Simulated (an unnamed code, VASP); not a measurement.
## B2F: VASP beside the unnamed code

The input INCAR:

```
SYSTEM = B2F
ALGO = Normal ; EDIFF = 1E-7
EDIFFG = -0.04 ; ENCUT = 600
GGA = PE ; IBRION = 2
ISIF = 3 ; ISMEAR = 0
LASPH = .TRUE. ; LCHARG = .FALSE.
LREAL = .FALSE. ; LWAVE = .FALSE.
NELM = 100 ; NSW = 90
PREC = Accurate ; SIGMA = 0.1
```

The input KPOINTS:

```
k-points
0
G
  6 6 6
  0 0 0
```

The input POSCAR:

```
B2F
1.0
    3.0423988500      0.0000000000      0.0000000000
   -1.5211994200      2.6347946900      0.0000000000
    0.0000000000      0.0000000000      3.5481789300
B F
2 1
Direct
    0.3333333300      0.6666666700      0.5000000000
    0.6666666700      0.3333333300      0.5000000000
    0.0000000000      0.0000000000      0.0000000000
```

Input for the unnamed code:

```yaml
crystal:
  lattice:
    - [3.04239885, 0.0, 0.0]
    - [-1.52119942, 2.63479469, 0.0]
    - [0.0, 0.0, 3.54817893]
  atoms:
    - { symbol: B, position: [0.33333333, 0.66666667, 0.5] }
    - { symbol: B, position: [0.66666667, 0.33333333, 0.5] }
    - { symbol: F, position: [0.0, 0.0, 0.0] }
basis:
  ecutwfc: 420
kpoints:
  mp_grid: { grid: [6, 6, 6] }
hamiltonian:
  xc: pbe
scf:
  occupations: { method: gaussian, width: 0.1 }
  lower_state_search: "off"
output:
  forces: true
  stress: true
  eigenvalues: true
relax:
  adjacent_minimum: "off"
  f_tol: 0.04
  max_steps: 70
  cell: { stress_tol: 0.4 }
```

Alike in both runs: task relaxation of cell and atoms; functional PBE; k mesh 6 × 6 × 6; occupations gaussian, width 0.1 eV; no spin polarisation.

|  | VASP | unnamed code |
| --- | --- | --- |
| version | VASP 6.6.1 | unnamed code |
| potentials or method | VASP PAW PBE potentials, release 64 (B, F) | scalar-relativistic, plane waves, PAW |
| plane-wave cutoff (eV) | 600 | 420 |
| valence electrons in the cell | 13 | 13 |

The unnamed code gave:

* gap on the k mesh at the Fermi level, each at its own relaxed structure (eV): none
* relaxed volume (Å³/atom): 9.63
* relaxed length of the cell vector where the two differ most in proportion (Å): 2.955

Question: Which values does VASP return?

Answer: gap on the k mesh at the Fermi level, each at its own relaxed structure (eV): none; relaxed volume (Å³/atom): 9.59; relaxed length of the cell vector where the two differ most in proportion (Å): 2.950.

A gap of «none» marks a metal or a gap that the smearing closes.

The k mesh is coarse, so the values compare programs but aren't converged.

Time and hardware:

- unnamed code: 6.5 s of wall time on 1 thread of an AMD EPYC 7R13 (Zen 3), started by `dft run input.yaml --threads 1 --pin off --max-ram 2560MiB --backend cpu --events-out ev --progress --plain --runs-dir out`.

Each time is that of a single run on a shared host, so it is rough. The unnamed code's time covers its whole relaxation, of 7 steps. The unnamed code was a development build. These times show the scale of the cost.
